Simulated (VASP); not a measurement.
Set up this calculation in VASP 6.6.1, as the native input.

```
Task                   : single point
Functional             : PBEsol
Potentials or basis    : VASP PAW PBE potentials, release 64 (Ag)
Cutoff                 : 400 eV
k mesh                 : 11 × 11 × 1
Occupations            : fermi-dirac, width 0.1 eV
Spin                   : no spin polarisation
Dipole correction      : yes
Electric field (eV/Å)  : -0.2 eV/Å
Further INCAR settings : ALGO = Normal; EDIFF = 1e-06; NBANDS = 12; NELMDL = -8; EFIELD = -0.2
```

The structure of Ag lies in POSCAR:

```
Ag
1.0
    2.8669661195      0.0000000000      0.0000000000
    0.0000000000      2.8669661195      0.0000000000
    0.0000000000      0.0000000000     16.0000000000
Ag
1
Direct
    0.0000000000      0.0000000000      0.5000000000
```

These files were run (other wordings do the same):

INCAR

```
SYSTEM = Ag
PREC = Accurate
ENCUT = 400
EDIFF = 1E-6
ISMEAR = -1
SIGMA = 0.1
LREAL = .FALSE.
LASPH = .TRUE.
NELM = 120
ALGO = Normal
ISIF = 2
LWAVE = .FALSE.
LCHARG = .TRUE.
LDIPOL = .TRUE.
IDIPOL = 3
DIPOL = 0.5 0.5 0.500
GGA = PS
LELF = .TRUE.
LVHAR = .TRUE.
LVACPOTAV = .TRUE.
NBANDS = 12
EFIELD = -0.2
GGA_COMPAT = .FALSE.
NELMDL = -8
```

KPOINTS

```
Automatic mesh
0
G
  11 11 1
  0 0 0
```

Potentials or basis: VASP PAW PBE potentials, release 64 (Ag).

Launch:

```sh
$ cat potpaw_PBE.64/Ag/POTCAR > POTCAR
$ mpirun -np 1 vasp_std > vasp.out
```

It gave:

```
Band gap on the k mesh : zero (an odd number of electrons rules out a gap without spin polarisation)
```

Caveat: the PAW data sets were made with another functional, which shifts forces and pressure a little.

Wall time 27 s on 1 thread of Intel Xeon 8481C, with other jobs on the host, peak memory 0.2 GiB.
